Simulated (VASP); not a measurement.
Crystal: MgTi2N3.

```xyz
6
Lattice="3.0748 0.0000 0.0000 0.0000 3.0748 0.0000 0.0000 0.0000 9.7364" Properties=species:S:1:pos:R:3 pbc="T T T"
Mg    0.0000    0.0000    0.0000
Ti    0.0000    0.0000    3.2465
Ti    0.0000    0.0000    6.4898
N     1.5374    1.5374    1.7401
N     1.5374    1.5374    4.8682
N     1.5374    1.5374    7.9963
```

The cell was generated, and may not be a known phase.

```yaml
Program: VASP 6.6.1
Task: relaxation of cell and atoms
Functional: PBE
Potentials_or_basis: VASP PAW PBE potentials, release 64 (Mg, Ti_sv, N)
Cutoff: 600 eV
k_mesh: 5 × 5 × 2
Occupations: gaussian, width 0.2 eV
Spin: collinear spin
Starting_moments: "[0.0, 1.0, 1.0, 0.0, 0.0, 0.0] μB"
```

At the start: pressure -35.5 GPa; volume 15.34 Å³/atom.

Q: Where does the relaxation end?

A: Over 8 steps the energy falls by 1050.4 meV/atom and the volume is 9.51 Å³/atom (-38.0 %); space group P4/mmm (No. 123, to 0.1 Å) before and after; moment 0.00 μB per cell.

Step by step:
```
step  energy change (eV)  largest force (eV/Å)  pressure (GPa)  volume (Å³)
   1              0.0000                1.2842          -35.52        92.05
   2             -6.1312                0.4799           14.70        53.72
   3             -6.2825                0.5904            0.09        57.01
   4             -6.2789                0.6072           -2.11        57.61
   5             -6.3006                0.0563           -1.09        57.44
   6             -6.3006                0.0523           -1.12        57.44
   7             -6.3020                0.0836            0.77        56.91
   8             -6.3024                0.0738            0.18        57.07
```

Final structure:
```xyz
6
Lattice="2.6536 0.0000 0.0000 0.0000 2.6536 0.0000 0.0000 0.0000 8.1054" Properties=species:S:1:pos:R:3 pbc="T T T"
Mg    0.0000    0.0000    0.0000
Ti    0.0000    0.0000    2.6599
Ti    2.6536    0.0000    5.4455
N     1.3268    1.3268    1.4943
N     1.3268    1.3268    4.0527
N     1.3268    1.3268    6.6111
```

Caveat: the k points lie up to 0.47 Å⁻¹ apart in the final cell; the volume moved by over 15 % at a fixed basis, so the end points are rough; the relaxation stopped at a loose force limit of 0.08 eV/Å, so its end isn't a converged minimum.

Run time: the PBE cell relaxation behind this (6 atoms in its input) took 13 min of wall time on one MPI rank of virtual AMD Turin. Command: `mpirun -np 1 vasp_std > vasp.out`. The host was shared, so the time is rough.
